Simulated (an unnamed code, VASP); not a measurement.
**Two plane-wave programs on Cu**

File INCAR:

```
SYSTEM = Cu
PREC = Accurate
ENCUT = 520
EDIFF = 1E-6
ISMEAR = 0
SIGMA = 0.15
LREAL = .False.
LASPH = .True.
NELM = 80
ALGO = Fast
ISIF = 2
LWAVE = .False.
LCHARG = .False.
GGA = PS
NBANDS = 18
```

Contents of KPOINTS:

```
Automatic mesh
0
Gamma
  24 24 12
  0 0 0
```

POSCAR

```
Cu
1.0
    2.6354605366      0.0000000000      0.0000000000
   -1.3177302683      2.2823757754      0.0000000000
    0.0000000000      0.0000000000      3.9480681600
Cu
2
Direct
    0.3333333333      0.6666666667      0.2500000000
    0.6666666667      0.3333333333      0.7500000000
```

Input for the unnamed code:

```yaml
crystal:
  lattice:
    - [2.6354605366, 0.0, 0.0]
    - [-1.3177302683, 2.2823757754, 0.0]
    - [0.0, 0.0, 3.94806816]
  atoms:
    - { symbol: Cu, position: [0.3333333333, 0.6666666667, 0.25] }
    - { symbol: Cu, position: [0.6666666667, 0.3333333333, 0.75] }
basis:
  ecutwfc: 420
kpoints:
  mp_grid: { grid: [24, 24, 12] }
hamiltonian:
  xc: pbesol
scf:
  occupations: { method: gaussian, width: 0.15 }
output:
  forces: true
  stress: true
  eigenvalues: true
```

Change from the starting cell: strain +0.040 along x and y, -0.040 along z, atoms carried along.

Alike in both runs: task single point; functional PBEsol; k mesh 24 × 24 × 12; occupations gaussian, width 0.15 eV; no spin polarisation.

```csv
,VASP,unnamed code
version,VASP 6.6.1,unnamed code
potentials or method,"VASP PAW PBE potentials, release 64 (Cu)","scalar-relativistic, plane waves, PAW"
plane-wave cutoff (eV),520,420
valence electrons in the cell,22,38
```

VASP gave:

- gap on the k mesh at the Fermi level (eV): none
- pressure (GPa): -5.4
- traceless stress, the component that is largest in VASP (GPa): 8.80

**Question.** Which values does the unnamed code return?

**Answer.** gap on the k mesh at the Fermi level (eV): none; pressure (GPa): -5.8; traceless stress, the component that is largest in VASP (GPa): 8.89.

VASP's potentials were made for PBE, not for PBEsol. A gap of «none» marks a metal or a gap that the smearing closes. VASP's potentials hold 22 valence electrons a cell and the unnamed code's 38, so a difference there can come from the potentials and not from the codes.

How long it took:

- unnamed code: 17 s of wall time on 1 thread of an Arm Neoverse N1, started by `dft run input.yaml --threads 1 --pin off --max-ram 2560MiB --backend cpu --events-out ev --progress --plain --runs-dir out`.

Each time is that of a single run on a host shared with other jobs, which can slow it. A run may also have computed things that aren't shown. The unnamed code was a development build. These times show the scale of the cost.
